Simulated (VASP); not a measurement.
# NbC (Niobocarbide) (Fm-3m) in VASP: a series of runs, part 2 of 2

VASP 6.6.1. Earlier steps stand in the parts before.

## 3. Single point, PBE

The input, INCAR:

```
SYSTEM = NbC
ALGO = Normal
EDIFF = 1E-6
ENCUT = 600
GGA = PE
GGA_COMPAT = .False.
ISIF = 2
ISMEAR = -1
LASPH = .True.
LCHARG = .True.
LELF = .True.
LREAL = .False.
LVHAR = .True.
LWAVE = .False.
NBANDS = 16
NELM = 120
PREC = Accurate
SIGMA = 0.05
```

The input, KPOINTS:

```
k-points
0
Gamma
  10 10 10
  0 0 0
```

The input, POSCAR:

```
NbC
1.0
    0.0000000000      2.2493487756      2.2493487756
    2.2493487756      0.0000000000      2.2493487756
    2.2493487756      2.2493487756      0.0000000000
Nb C
1 1
Direct
    0.0000000000      0.0000000000      0.0000000000
    0.5000000000      0.5000000000      0.5000000000
```

Potentials or basis: VASP PAW PBE potentials, release 64 (Nb_sv, C).

The run is started by

```sh
$ cat potpaw_PBE.64/Nb_sv/POTCAR potpaw_PBE.64/C/POTCAR > POTCAR
$ mpirun -np 1 vasp_std > vasp.out
```

OUTCAR:

```text
SYSTEM = NbC
   EDIFF = 1E-6
   ENCUT = 600
   GGA = PE
   ISIF = 2
   ISMEAR = -1
   LASPH = .True.
   LREAL = .False.
   NELM = 120
   PREC = Accurate

 ion  position               nearest neighbor table
   1  0.000  0.000  0.000-   2 2.25   2 2.25   2 2.25   2 2.25   2 2.25   2 2.25
   2  0.500  0.500  0.500-   1 2.25   1 2.25   1 2.25   1 2.25   1 2.25   1 2.25

  LATTYP: Found a face centered cubic cell.
 ALAT       =     4.4986975512

  Lattice vectors:

 A1 = (   0.0000000000,   2.2493487756,   2.2493487756)
 A2 = (   2.2493487756,   0.0000000000,   2.2493487756)
 A3 = (   2.2493487756,   2.2493487756,   0.0000000000)

Analysis of symmetry for initial positions (statically):
=====================================================================
 Subroutine PRICEL returns:
 Original cell was already a primitive cell.

 Routine SETGRP: Setting up the symmetry group for a
 face centered cubic supercell.

 Subroutine GETGRP returns: Found 48 space group operations
 (whereof 48 operations were pure point group operations)
 out of a pool of 48 trial point group operations.

The static configuration has the point symmetry O_h .

Analysis of symmetry for dynamics (positions and initial velocities):
[... 156 lines left out ...]

  energy without entropy =      -20.55313202  energy(sigma->0) =      -20.55459728

 E-fermi :  12.2298     XC(G=0): -12.9840

 val. band max:       12.1180924442   @ k =  -0.4000   0.4000   0.1000
 cond. band min:      12.3913858359   @ k =  -0.2000   0.2000   0.0000
 fundamental gap:      0.2732933917
 Fermi energy:        12.2297977531

 k-point     1 :       0.0000    0.0000    0.0000
  band No.  band energies     occupation
      1     -43.5075      2.00000
      2     -19.2273      2.00000
      3     -19.2273      2.00000
      4     -19.2273      2.00000
      5      -1.0517      2.00000
      6      11.0165      2.00000
[... 433 lines left out ...]
      3     -19.4549      2.00000
      4     -19.4310      2.00000
      5       0.6636      2.00000
      6       7.1466      2.00000
[... 8 lines left out ...]
     15      24.7524      0.00000
     16      27.4686      0.00000

 [... further k-points ...]
[... 5 lines left out ...]
  --------------------------------------------------------------------------------------
  -------------------------------------------------------------------------------------
  Total       -0.4886798     -0.4886798     -0.4886798      0.0000000      0.0000000     -0.0000000
  in kB      -34.3981108    -34.3981108    -34.3981108      0.0000000      0.0000000     -0.0000000
  external PRESSURE =     -34.3981108 kB  Pullay stress =       0.0000000 kB

 VOLUME and BASIS-vectors are now :
 -----------------------------------------------------------------------------
  energy-cutoff  :      600.00
  volume of cell :       22.76
      direct lattice vectors                 reciprocal lattice vectors
     0.000000000  2.249348776  2.249348776    -0.222286559  0.222286559  0.222286559
     2.249348776  0.000000000  2.249348776     0.222286559 -0.222286559  0.222286559
     2.249348776  2.249348776  0.000000000     0.222286559  0.222286559 -0.222286559

 POSITION                                       TOTAL-FORCE (eV/Angst)
 -----------------------------------------------------------------------------------
      0.00000      0.00000      0.00000         0.000000      0.000000      0.000000
      2.24935      2.24935      2.24935         0.000000     -0.000000     -0.000000
 -----------------------------------------------------------------------------------
    total drift:                               -0.000000      0.000000      0.000000

  FREE ENERGIE OF THE ION-ELECTRON SYSTEM (eV)
  ---------------------------------------------------
  free  energy   TOTEN  =       -20.5560625336 eV

  energy  without entropy=      -20.5531320247  energy(sigma->0) =      -20.55459728
```

stdout:

```text
POSCAR found type information on POSCAR NbC
 POSCAR found :  2 types and       2 ions
 scaLAPACK will be used
 LDA part: xc-table for (Slater+PW92), standard interpolation
 POSCAR, INCAR and KPOINTS ok, starting setup
 FFT: planning ... GRIDC
 FFT: planning ... GRID_SOFT
 FFT: planning ... GRID
 WAVECAR not read
 entering main loop
```

Wall time 24 s (1 thread of Intel Xeon 6975P-C, shared host); peak memory 0.17 GiB.

Results:

```
Free energy : -20.5561 eV
Pressure    : -3.4 GPa
```

## 4. Single point, LDA

This run uses another cell than the first one, of 11.60 Å³/atom, 1.020 times its volume.

The input, INCAR:

```
PREC = Accurate ; ENCUT = 600
EDIFF = 1E-6 ; ISMEAR = -1
SIGMA = 0.05 ; LREAL = F
LASPH = T ; NELM = 120
ALGO = Normal ; ISIF = 2
LWAVE = F ; LCHARG = T
GGA = CA ; LELF = T
LVHAR = T ; NBANDS = 16
GGA_COMPAT = F
```

The input, KPOINTS:

```
Automatic mesh
0
Gamma
  10 10 10
```

The input, POSCAR:

```
NbC
1.0
    0.0000000000      2.2639553458      2.2639553458
    2.2639553458      0.0000000000      2.2639553458
    2.2639553458      2.2639553458      0.0000000000
Nb C
1 1
Direct
    0.0000000000      0.0000000000      0.0000000000
    0.5000000000      0.5000000000      0.5000000000
```

Potentials or basis: VASP PAW LDA potentials, release 64 (Nb_sv, C).

The run is started by

```sh
$ cat potpaw_LDA.64/Nb_sv/POTCAR potpaw_LDA.64/C/POTCAR > POTCAR
$ mpirun -np 1 vasp_std > vasp.out
```

Wall time 23 s (1 thread of Intel Xeon 6975P-C, shared host); peak memory 0.15 GiB.

It converged, with:

| Item | Value |
| --- | --- |
| Free energy | -22.5600 eV |
| Pressure | -19.7 GPa |

Levels at points of the mesh, in eV from the Fermi level:
```
           k point  band 5  band 6  band 7  band 8  band 9  band 10  band 11  band 12  band 13  band 14
(0.00, 0.00, 0.00)  -13.01   -1.20   -1.20   -1.20   -0.11    -0.11    -0.11     0.38     0.38     7.35
(0.50, 0.00, 0.00)   -9.48   -7.25   -4.84   -4.84    2.05     2.05     3.41     5.79     8.56     8.56
(0.50, 0.50, 0.00)  -11.62   -3.92   -3.73   -1.21   -1.21     1.93     3.09     3.09     6.17     9.49
```

## 5. The runs side by side

| level | potentials or basis | cell | gap on the mesh (eV) | pressure (GPa) |
| --- | --- | --- | --- | --- |
| LDA | VASP PAW LDA potentials, release 64 (Nb_sv, C) | a = 3.181 Å, angles 60.0°, 2 atoms | none | -14.7 |
| PBE | VASP PAW PBE potentials, release 64 (Nb_sv, C) | a = 3.181 Å, angles 60.0°, 2 atoms | none | -3.4 |
| LDA | VASP PAW LDA potentials, release 64 (Nb_sv, C) | a = 3.202 Å, angles 60.0°, 2 atoms | none | -19.7 |

Alike in all rows: task single point; no spin polarisation; k mesh 10 × 10 × 10; cutoff (eV) 600; smearing fermi-dirac 0.05 eV.

Absolute energies hang on the potentials; compare differences alone.
